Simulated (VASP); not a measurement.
## Sn: single point with LDA

Sn:

```
Sn
1.0
     3.01331    0.00000    0.00000
     0.00000    3.01331    0.00000
     0.00000    0.00000    3.01331
Sn
1
Cartesian
  0.0000 0.0000 0.0000
```

This isn't the form of Sn at room conditions, which is tetragonal (white tin).

| Quantity | Value |
| --- | --- |
| Program | VASP 6.6.1 |
| Task | single point |
| Functional | LDA |
| Potentials or basis | VASP PAW LDA potentials, release 64 (Sn_d) |
| Cutoff | 500 eV |
| k mesh | 15 × 15 × 15 |
| Occupations | methfessel-paxton, width 0.05 eV |
| Spin | no spin polarisation |
| Dipole correction | no |
| Further INCAR settings | ALGO = Normal; EDIFF = 1e-06; NBANDS = 13 |

```json
{"Pressure": "-0.5 GPa", "Band gap on the k mesh": "zero (bands 7 and 8 overlap by 7.58 eV)"}
```

Levels at points of the mesh, in eV from the Fermi level:
```tsv
k point	band 4	band 5	band 6	band 7	band 8	band 9	band 10	band 11
(0.00, 0.00, 0.00)	-21.09	-21.09	-11.11	5.52	5.52	5.52	9.01	9.01
```

Wall time 16 s on 1 thread of Intel(R) Xeon(R) Processor (Emerald Rapids), on a shared host, peak memory 0.15 GiB.

Caveat: spin-orbit coupling is left out, which moves the levels of the heavy elements.
